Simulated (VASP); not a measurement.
Wanted: the native input for a VASP 6.6.1 run.

```yaml
Task: single point
Functional: PBE
Potentials_or_basis: VASP PAW PBE potentials, release 64 (Fe)
Cutoff: 520 eV
k_mesh: 28 × 28 × 28
Occupations: fermi-dirac, width 0.0612256 eV
Spin: no spin polarisation
Dipole_correction: no
Further_INCAR_settings: ALGO = Normal; EDIFF = 1e-06; NBANDS = 10
```

The structure of Fe lies in POSCAR:

```
Fe
1.0
   -1.3797434168      1.3797434168      1.3797434168
    1.3797434168     -1.3797434168      1.3797434168
    1.3797434168      1.3797434168     -1.3797434168
Fe
1
Direct
    0.0000000000      0.0000000000      0.0000000000
```

The input as run:

INCAR

```
SYSTEM = Fe
PREC     = Accurate       ! precision mode
ENCUT    = 520            ! plane-wave cutoff, eV
EDIFF    = 1E-6           ! SCF threshold, eV
ISMEAR   = -1             ! smearing method
SIGMA    = 0.06122561905347299 ! smearing width, eV
LREAL    = .False.        ! projectors in reciprocal space
LASPH    = .True.         ! aspherical terms in the spheres
NELM     = 100            ! most SCF steps
ALGO     = Normal         ! electronic algorithm
ISIF     = 2              ! what is computed and relaxed
LWAVE    = .False.        ! write WAVECAR
LCHARG   = .False.        ! write CHGCAR
GGA      = PE             ! functional
NBANDS   = 10             ! bands
```

KPOINTS

```
Automatic mesh
0
Gamma
  28 28 28
  0 0 0
```

Potentials or basis: VASP PAW PBE potentials, release 64 (Fe).

The run is started by

```bash
$ cat potpaw_PBE.64/Fe/POTCAR > POTCAR
$ mpirun -np 1 vasp_std > vasp.out
```

It gave:

```json
{
  "Pressure": "-0.6 GPa",
  "Band gap on the k mesh": "zero (band 4 reaches 7.75 eV, above the bottom of band 5 at 5.62 eV)"
}
```

Caveat: the run has no spin polarisation.

Run time: 98 s on 1 thread of AMD EPYC 7R13 (shared host), peak memory 0.15 GiB.
